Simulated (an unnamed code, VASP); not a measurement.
Na2Sb3 in VASP and in the unnamed code

```
Na Sb
1.0
     4.49351    0.00000    0.00000
    -2.24676    3.89150    0.00000
     0.00000    0.00000    6.99118
Na Sb
2 3
Direct
  0.33333 0.66667 0.24500
  0.66667 0.33333 0.75500
  0.00000 0.00000 0.00000
  0.33333 0.66667 0.64500
  0.66667 0.33333 0.35500
```

Alike in both runs: task relaxation of cell and atoms; functional PBE; k mesh 6 × 6 × 4; occupations gaussian, width 0.1 eV; no spin polarisation.

|  | VASP | unnamed code |
| --- | --- | --- |
| version | VASP 6.6.1 | unnamed code |
| potentials or method | VASP PAW PBE potentials, release 64 (Na_pv, Sb), cutoff 600 eV | scalar-relativistic, plane waves, PAW |
| valence electrons in the cell | 29 | 63 |

```tsv
	VASP	unnamed code	unnamed code less VASP
gap on the k mesh at the Fermi level, each at its own relaxed structure (eV)	none	none	-
relaxed volume (Å³/atom)	28.26	28.34	+0.081
relaxed length of the cell vector where the two differ most in proportion (Å)	6.479	6.559	+0.0800
```

A gap of «none» marks a metal or a gap that the smearing closes. VASP's potentials hold 29 valence electrons a cell and the unnamed code's 63, so a difference there can come from the potentials and not from the codes.

Neither program's run includes spin-orbit coupling. Noted on VASP's run: the volume moved by over 15 %.

Time and hardware:

- unnamed code: 49 s of wall time on 1 thread of an Arm Neoverse V1, started by `dft run input.yaml --threads 1 --pin off --max-ram 2560MiB --backend cpu --events-out ev --progress --plain --runs-dir out`.

Each run was timed once on a shared host, so it is rough. The unnamed code's time covers its whole relaxation, of 6 steps. The unnamed code was a development build.
